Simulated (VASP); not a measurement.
# ReS (F-43m) in VASP: notebook

Runs on ReS. Level: PBE. Tasks: single point.

Program: VASP 6.6.1. These are calculated values, not measurements. Logs are shortened: lines on timing, memory, paths and dates and some standing lists are left out, and cuts for length are marked.

## Step 1: The cell of the first run

Symmetry: F-43m, No. 216, cubic system. The conventional cell has a = 5.271 Å, b = 5.271 Å, c = 5.271 Å, α = 90.00°, β = 90.00°, γ = 90.00°. Re (site symmetry -43m) has 4 S at 2.28 Å within 3.0 Å. S (site symmetry -43m) has 4 Re at 2.28 Å within 3.0 Å.

## Step 2: Single point, PBE, collinear spin (18.31 Å³/atom)

The input, INCAR:

```
SYSTEM = ReS
ALGO = Normal ; EDIFF = 1E-6
ENCUT = 520 ; GGA = PE
ISIF = 2 ; ISMEAR = 0
ISPIN = 2 ; LASPH = .TRUE.
LCHARG = .FALSE. ; LMAXMIX = 4
LORBIT = 11 ; LREAL = .FALSE.
LWAVE = .FALSE. ; MAGMOM = 0.05 0
NBANDS = 18 ; NELM = 150
PREC = Accurate ; SIGMA = 0.05
```

The input, KPOINTS:

```
k-points
0
G
  12 12 12
  0 0 0
```

The input, POSCAR:

```
ReS
1.0
    0.0000000000      2.6356695707      2.6356695707
    2.6356695707      0.0000000000      2.6356695707
    2.6356695707      2.6356695707      0.0000000000
Re S
1 1
Direct
    0.0000000000      0.0000000000      0.0000000000
    0.2500000000      0.2500000000      0.2500000000
```

Potentials or basis: VASP PAW PBE potentials, release 64 (Re, S).

Command:

```sh
> cat potpaw_PBE.64/Re/POTCAR potpaw_PBE.64/S/POTCAR > POTCAR
> mpirun -np 1 vasp_std > vasp.out
```

OUTCAR:

```text
SYSTEM = ReS
   EDIFF = 1E-6
   ENCUT = 520
   GGA = PE
   ISIF = 2
   ISMEAR = 0
   ISPIN = 2
   LASPH = .TRUE.
   LORBIT = 11
   LREAL = .FALSE.
   NELM = 150
   PREC = Accurate

 ion  position               nearest neighbor table
   1  0.000  0.000  0.000-   2 2.28   2 2.28   2 2.28   2 2.28
   2  0.250  0.250  0.250-   1 2.28   1 2.28   1 2.28   1 2.28

  LATTYP: Found a face centered cubic cell.
 ALAT       =     5.2713391414

  Lattice vectors:

 A1 = (   0.0000000000,   2.6356695707,   2.6356695707)
 A2 = (   2.6356695707,   0.0000000000,   2.6356695707)
 A3 = (   2.6356695707,   2.6356695707,   0.0000000000)

Analysis of symmetry for initial positions (statically):
=====================================================================
 Subroutine PRICEL returns:
 Original cell was already a primitive cell.

 Routine SETGRP: Setting up the symmetry group for a
 face centered cubic supercell.

 Subroutine GETGRP returns: Found 24 space group operations
 (whereof 24 operations were pure point group operations)
 out of a pool of 48 trial point group operations.

The static configuration has the point symmetry T_d .

Analysis of symmetry for dynamics (positions and initial velocities):
=====================================================================
 Subroutine PRICEL returns:
 Original cell was already a primitive cell.

 Routine SETGRP: Setting up the symmetry group for a
 face centered cubic supercell.

 Subroutine GETGRP returns: Found 24 space group operations
 (whereof 24 operations were pure point group operations)
 out of a pool of 48 trial point group operations.

The dynamic configuration has the point symmetry T_d .

Analysis of structural, dynamic, and magnetic symmetry:
=====================================================================
 Subroutine PRICEL returns:
 Original cell was already a primitive cell.

 Routine SETGRP: Setting up the symmetry group for a
 face centered cubic supercell.

 Subroutine GETGRP returns: Found 24 space group operations
 (whereof 24 operations were pure point group operations)
 out of a pool of 48 trial point group operations.

The overall configuration has the point symmetry T_d .

 Subroutine INISYM returns: Found 24 space group operations
 (whereof 24 operations are pure point group operations),
 and found     1 'primitive' translations

----------------------------------------------------------------------------------------

                                     Primitive cell

  volume of cell :      36.6187

  direct lattice vectors                    reciprocal lattice vectors
     0.000000000  2.635669571  2.635669571    -0.189705115  0.189705115  0.189705115
     2.635669571  0.000000000  2.635669571     0.189705115 -0.189705115  0.189705115
     2.635669571  2.635669571  0.000000000     0.189705115  0.189705115 -0.189705115

  length of vectors
     3.727399653  3.727399653  3.727399653     0.328578898  0.328578898  0.328578898

  position of ions in fractional coordinates (direct lattice)
     0.000000000  0.000000000  0.000000000
     0.250000000  0.250000000  0.250000000

  ion indices of the primitive-cell ions
   primitive index   ion index
                 1           1
                 2           2

----------------------------------------------------------------------------------------

 KPOINTS: k-points

Automatic generation of k-mesh.
 Grid dimensions read from file:
 generate k-points for:   12   12   12

 Generating k-lattice:

  Cartesian coordinates                     Fractional coordinates (reciprocal lattice)
    -0.015808760  0.015808760  0.015808760     0.083333333  0.000000000  0.000000000
     0.015808760 -0.015808760  0.015808760     0.000000000  0.083333333  0.000000000
     0.015808760  0.015808760 -0.015808760     0.000000000  0.000000000  0.083333333

  Length of vectors
     0.027381575  0.027381575  0.027381575

  Shift w.r.t. Gamma in fractional coordinates (k-lattice)
     0.000000000  0.000000000  0.000000000

 Subroutine IBZKPT returns following result:
 ===========================================

 Found     72 irreducible k-points:

 Following reciprocal coordinates:
            Coordinates               Weight
  0.000000  0.000000  0.000000      1.000000
  0.083333  0.000000  0.000000      8.000000
  0.166667  0.000000  0.000000      8.000000
  0.250000  0.000000  0.000000      8.000000
  0.333333  0.000000  0.000000      8.000000
  0.416667  0.000000  0.000000      8.000000
[... 16 lines left out ...]
  0.500000  0.166667  0.000000     24.000000
 -0.416667  0.166667  0.000000     24.000000
 [... further k-points ...]
   k-points           NKPTS =     72   k-points in BZ     NKDIM =     72   number of bands    NBANDS=     18
   number of dos      NEDOS =    301   number of ions     NIONS =      2
   total plane-waves  NPLWV =  21952
   dimension x,y,z NGX =    28 NGY =   28 NGZ =   28
   dimension x,y,z NGXF=    56 NGYF=   56 NGZF=   56
   ions per type =               1   1
   NGX,Y,Z   is equivalent  to a cutoff of  12.49, 12.49, 12.49 a.u.
   NGXF,Y,Z  is equivalent  to a cutoff of  24.98, 24.98, 24.98 a.u.
 SYSTEM =  ReS
   PREC   = accura    normal or accurate (medium, high low for compatibility)
   ISTART =      0    job   : 0-new  1-cont  2-samecut
   ICHARG =      2    charge: 1-file 2-atom 10-const
   ISPIN  =      2    spin polarized calculation?
   LNONCOLLINEAR =      F non collinear calculations
   LSORBIT =      F    spin-orbit coupling
   LASPH  =      T    aspherical Exc in radial PAW
   ENCUT  =  520.0 eV  38.22 Ry    6.18 a.u.   6.93  6.93  6.93*2*pi/ulx,y,z
   NELM   =    150;   NELMIN=  2; NELMDL= -5     # of ELM steps
   EDIFF  = 0.1E-05   stopping-criterion for ELM
   LREAL  =      F    real-space projection
   EDIFFG = 0.1E-04   stopping-criterion for IOM
   NSW    =      0    number of steps for IOM
   IBRION =     -1    ionic relax: 0-MD 1-quasi-New 2-CG
   NFREE  =      0    steps in history (QN), initial steepest desc. (CG)
   ISIF   =      2    stress and relaxation
   ISYM   =      2    0-nonsym 1-usesym 2-fastsym
   POTIM  = 0.5000    time-step for ionic-motion
   TEBEG  =    0.0;   TEEND  =   0.0 temperature during run
   PSTRESS=    0.0 pullay stress
   NELECT =      13.0000    total number of electrons
   NUPDOWN=      -1.0000    fix difference up-down
   EMIN   =  10.00;   EMAX   =-10.00  energy-range for DOS
   EFERMI =   0.00;   METHOD = LEGACY
   ISMEAR =     0;   SIGMA  =   0.05  broadening in eV -4-tet -1-fermi 0-gaus
   EFERMI_NEDOS =   21; number of points for ismear=-14 and -15
   IALGO  =     38    algorithm
   IMIX   =      4    mixing-type and parameters
     AMIX     =   0.40;   BMIX     =  1.00
     AMIX_MAG =   1.60;   BMIX_MAG =  1.00
  volume/ion in A,a.u.               =      18.31       123.56
  Fermi-wavevector in a.u.,A,eV,Ry     =   1.159191  2.190553 18.282471  1.343724
  Thomas-Fermi vector in A             =   2.295786
   LORBIT       =     11    0 simple, 1 ext, 2 COOP (PROOUT), +10 PAW based schemes
   GGA     = PE    functional components
   LHFCALC =     F    Hartree Fock is set to
   AEXX    =    0.0000 exact exchange contribution
   IVDW    =     0    specifies the selected vdW correction
   LEPSILON=     F    determine dielectric tensor
   LRPA    =     F    only Hartree local field effects (RPA)
 spin polarized calculation
 Gauss-broadening in eV      SIGMA  =   0.05
  energy-cutoff  :      520.00
  volume of cell :       36.62
 maximum number of plane-waves:      1004
   NGX = 13   NGY = 13   NGZ = 13

 number of electron      13.0000001 magnetization       0.0339777

 Free energy of the ion-electron system (eV)
  ---------------------------------------------------
  ext. energy  EPLUGINS =         0.00000000
  ---------------------------------------------------
  free energy    TOTEN  =       -15.82310543 eV

  energy without entropy =      -15.81933397  energy(sigma->0) =      -15.82121970

 E-fermi :   6.1324     XC(G=0): -11.0804

 val. band max:        6.1288744371   @ k =  -0.4167   0.3333   0.1667
 cond. band min:       6.1405272842   @ k =   0.5000   0.3333   0.0833
 fundamental gap:      0.0116528471
 Fermi energy:         6.1323813394

 spin component 1

 k-point     1 :       0.0000    0.0000    0.0000
  band No.  band energies     occupation
      1      -9.5462      1.00000
      2       0.0065      1.00000
      3       0.0065      1.00000
      4       0.0065      1.00000
      5       5.0327      1.00000
      6       5.0327      1.00000
[... 10 lines left out ...]
     17      21.6060      0.00000
     18      21.6060      0.00000
[... 463 lines left out ...]
 k-point    24 :      -0.4167    0.1667    0.0000
  band No.  band energies     occupation
      1      -8.4584      1.00000
      2      -0.5137      1.00000
      3       0.2539      1.00000
      4       0.6714      1.00000
      5       4.7539      1.00000
      6       5.2425      1.00000
[... 10 lines left out ...]
     17      23.5630      0.00000
     18      24.9582      0.00000

 [... further k-points ...]

 spin component 2

 k-point     1 :       0.0000    0.0000    0.0000
  band No.  band energies     occupation
      1      -9.5434      1.00000
      2       0.0129      1.00000
      3       0.0129      1.00000
      4       0.0129      1.00000
      5       5.0588      1.00000
      6       5.0588      1.00000
[... 10 lines left out ...]
     17      21.6127      0.00000
     18      21.6127      0.00000
[... 463 lines left out ...]
 k-point    24 :      -0.4167    0.1667    0.0000
  band No.  band energies     occupation
      1      -8.4566      1.00000
      2      -0.5079      1.00000
      3       0.2610      1.00000
      4       0.6783      1.00000
      5       4.7684      1.00000
      6       5.2650      1.00000
[... 10 lines left out ...]
     17      23.5706      0.00000
     18      24.9677      0.00000

 [... further k-points ...]

------------------------ aborting loop because EDIFF is reached ----------------------------------------

  FORCE on cell =-STRESS in cart. coord.  units (eV):
  Direction    XX          YY          ZZ          XY          YZ          ZX
  --------------------------------------------------------------------------------------
  -------------------------------------------------------------------------------------
  Total       -0.5075511     -0.5075511     -0.5075511      0.0000000      0.0000000     -0.0000000
  in kB      -22.2068749    -22.2068749    -22.2068749      0.0000000      0.0000000     -0.0000000
  external PRESSURE =     -22.2068749 kB  Pullay stress =       0.0000000 kB

 VOLUME and BASIS-vectors are now :
 -----------------------------------------------------------------------------
  energy-cutoff  :      520.00
  volume of cell :       36.62
      direct lattice vectors                 reciprocal lattice vectors
     0.000000000  2.635669571  2.635669571    -0.189705115  0.189705115  0.189705115
     2.635669571  0.000000000  2.635669571     0.189705115 -0.189705115  0.189705115
     2.635669571  2.635669571  0.000000000     0.189705115  0.189705115 -0.189705115

 POSITION                                       TOTAL-FORCE (eV/Angst)
 -----------------------------------------------------------------------------------
      0.00000      0.00000      0.00000        -0.000000     -0.000000     -0.000000
      1.31783      1.31783      1.31783         0.000000      0.000000      0.000000
 -----------------------------------------------------------------------------------
    total drift:                                0.000000      0.000000      0.000000

  FREE ENERGIE OF THE ION-ELECTRON SYSTEM (eV)
  ---------------------------------------------------
  free  energy   TOTEN  =       -15.8231054288 eV

  energy  without entropy=      -15.8193339743  energy(sigma->0) =      -15.82121970

 total charge

# of ion       s       p       d       tot
------------------------------------------
    1        0.528   0.456   5.119   6.103
    2        1.299   2.371   0.000   3.670
--------------------------------------------------
tot          1.827   2.827   5.119   9.773

 magnetization (x)

# of ion       s       p       d       tot
------------------------------------------
    1        0.001   0.001   0.029   0.031
    2       -0.000  -0.000   0.000  -0.000
--------------------------------------------------
tot          0.001   0.001   0.029   0.030
```

Wall time 54 s (1 thread of AMD EPYC 9R45 (Zen 5), shared host); peak memory 0.19 GiB.

Results:

```
Free energy                                           : -15.8231 eV
Pressure                                              : -2.2 GPa
Net moment                                            : 0.03 μB per cell
Site moments                                          : Re +0.03; S -0.00 μB
Valence electrons inside the program's atomic spheres : Re 6.10; S 3.67
```

Caveat: spin-orbit coupling is left out, which moves the levels of the heavy elements.

## Step 3: Single point, PBE, collinear spin (18.67 Å³/atom)

This run uses another cell than the first one, of 18.67 Å³/atom.

The input, INCAR:

```
SYSTEM = ReS
PREC = Accurate ; ENCUT = 520
EDIFF = 1E-7 ; ISMEAR = 0
SIGMA = 0.05 ; LREAL = .False.
LASPH = .True. ; NELM = 150
ALGO = Normal ; ISIF = 2
LWAVE = .False. ; LCHARG = .False.
ISPIN = 2 ; MAGMOM = 0.05 0
LORBIT = 11 ; LMAXMIX = 4
GGA = PE ; NBANDS = 18
```

The input, KPOINTS:

```
regular mesh
0
Gamma
  12 12 12
  0 0 0
```

The input, POSCAR:

```
ReS
1.0
    0.0000000000      2.6527847878      2.6527847878
    2.6527847878      0.0000000000      2.6527847878
    2.6527847878      2.6527847878      0.0000000000
Re S
1 1
Direct
    0.0000000000      0.0000000000      0.0000000000
    0.2500000000      0.2500000000      0.2500000000
```

Potentials or basis: VASP PAW PBE potentials, release 64 (Re, S).

Command:

```sh
> cat potpaw_PBE.64/Re/POTCAR potpaw_PBE.64/S/POTCAR > POTCAR
> mpirun -np 1 vasp_std > vasp.out
```

It took 75 s on 1 thread of AMD EPYC 9R45 (Zen 5), shared host; peak memory 0.19 GiB.

It converged, with:

```
Free energy                                           : -15.8063 eV
Pressure                                              : -5.4 GPa
Net moment                                            : 0.06 μB per cell
Site moments                                          : Re +0.05; S -0.00 μB
Valence electrons inside the program's atomic spheres : Re 6.04; S 3.66
```

Levels at points of the mesh, in eV from the Fermi level:
Spin up:
```csv
k point,band 4,band 5,band 6,band 7,band 8,band 9
"(0.00, 0.00, 0.00)",-6.03,-1.07,-1.07,1.13,4.60,4.60
"(0.50, 0.00, 0.00)",-5.57,-0.58,-0.58,-0.53,2.24,2.24
"(0.50, 0.50, 0.00)",-4.67,-2.16,-0.76,0.15,0.61,0.61
```
Spin down:
```csv
k point,band 3,band 4,band 5,band 6,band 7,band 8,band 9,band 10
"(0.00, 0.00, 0.00)",-6.02,-6.02,-1.03,-1.03,1.14,4.61,4.61,4.61
"(0.50, 0.00, 0.00)",-5.56,-5.56,-0.54,-0.54,-0.51,2.26,2.26,3.79
"(0.50, 0.50, 0.00)",-4.66,-4.66,-2.14,-0.73,0.20,0.63,0.63,7.39
```

Caveat: the cell stands under tension; spin-orbit coupling is left out, which moves the levels of the heavy elements.
